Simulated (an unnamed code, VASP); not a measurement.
**Li2Se in VASP and in the unnamed code**

The input POSCAR:

```
Li2Se
1.0
    0.0000000000      2.8438450045      2.8438450045
    2.8438450045      0.0000000000      2.8438450045
    2.8438450045      2.8438450045      0.0000000000
Se Li
1 2
Direct
    0.0000000000      0.0000000000      0.0000000000
    0.2500000000      0.2500000000      0.2500000000
    0.7500000000      0.7500000000      0.7500000000
```

INCAR.step1

```
PREC     = Accurate       # precision mode
ENCUT    = 650            # plane-wave cutoff, eV
EDIFF    = 1E-5           # SCF threshold, eV
ISMEAR   = 0              # smearing method
SIGMA    = 0.01           # smearing width, eV
LREAL    = False          # projectors in reciprocal space
LASPH    = True           # aspherical terms in the spheres
NELM     = 120            # most SCF steps
ALGO     = Normal         # electronic algorithm
ISIF     = 2              # what is computed and relaxed
LWAVE    = True           # write WAVECAR
NBANDS   = 13             # bands
GGA      = PE             # functional
GGA_COMPAT= False
```

INCAR.step2

```
PREC     = Accurate       # precision mode
ENCUT    = 650            # plane-wave cutoff, eV
EDIFF    = 1E-6           # SCF threshold, eV
ISMEAR   = 0              # smearing method
SIGMA    = 0.01           # smearing width, eV
LREAL    = False          # projectors in reciprocal space
LASPH    = True           # aspherical terms in the spheres
NELM     = 120            # most SCF steps
ALGO     = Normal         # electronic algorithm
ISIF     = 2              # what is computed and relaxed
LWAVE    = False          # write WAVECAR
LCHARG   = True           # write CHGCAR
GGA      = PE             # functional
LHFCALC  = True           # exact exchange
HFSCREEN = 0.2079         # screening, 1/A
PRECFOCK = Normal       
LELF     = True           # ELF
LVHAR    = True         
NBANDS   = 13             # bands
ISTART   = 1            
GGA_COMPAT= False
```

The input KPOINTS:

```
Automatic mesh
0
Gamma
  6 6 6
```

Input for the unnamed code:

```yaml
crystal:
  lattice:
    - [0.0, 2.8438450045, 2.8438450045]
    - [2.8438450045, 0.0, 2.8438450045]
    - [2.8438450045, 2.8438450045, 0.0]
  atoms:
    - { symbol: Se, position: [0.0, 0.0, 0.0] }
    - { symbol: Li, position: [0.25, 0.25, 0.25] }
    - { symbol: Li, position: [0.75, 0.75, 0.75] }
kpoints:
  mp_grid: { grid: [6, 6, 6] }
  band_path:
    path:
      - [0.0, 0.0, 0.0]
      - [0.5, 0.0, 0.5]
      - [0.625, 0.25, 0.625]
      - [0.375, 0.375, 0.75]
      - [0.5, 0.5, 0.5]
      - [0.5, 0.25, 0.75]
      - [0.0, 0.5, 0.5]
    npoints: 1
hamiltonian:
  xc: hse06
scf:
  occupations: { method: fixed }
  n_extra_bands: 4
output:
  forces: true
  stress: true
  eigenvalues: true
```

Change from the starting cell: hydrostatic strain -5.0%.

Alike in both runs: task single point; functional HSE06; k mesh 6 × 6 × 6; no spin polarisation.

|  | VASP | unnamed code |
| --- | --- | --- |
| version | VASP 6.6.1 | unnamed code |
| potentials or method | VASP PAW PBE potentials, release 64 (Se, Li_sv) | plane waves, PAW |
| plane-wave cutoff (eV) | 650 | 420 |
| occupations | gaussian, width 0.01 eV | fixed |
| valence electrons in the cell | 12 | 22 |

|  | VASP | unnamed code | unnamed code less VASP |
| --- | --- | --- | --- |
| gap on the k mesh at the Fermi level (eV) | 3.66 | 3.66 | -0.009 |
| pressure (GPa) | 6.6 | 6.9 | +0.28 |

VASP's potentials hold 12 valence electrons a cell and the unnamed code's 22, so a difference there can come from the potentials and not from the codes. The unnamed code's warnings: stress exchange threshold loose, stress scf threshold loose.

Run times:

- unnamed code: 61 s of wall time on 2 threads of an Arm Neoverse V1, started by `dft run input.yaml --threads 2 --pin off --max-ram 2211MiB --backend cpu --events-out ev --progress --plain --runs-dir out`.

Each time is that of a single run on a shared host, so it is rough. A run may also have computed things that aren't shown. The unnamed code was a development build.
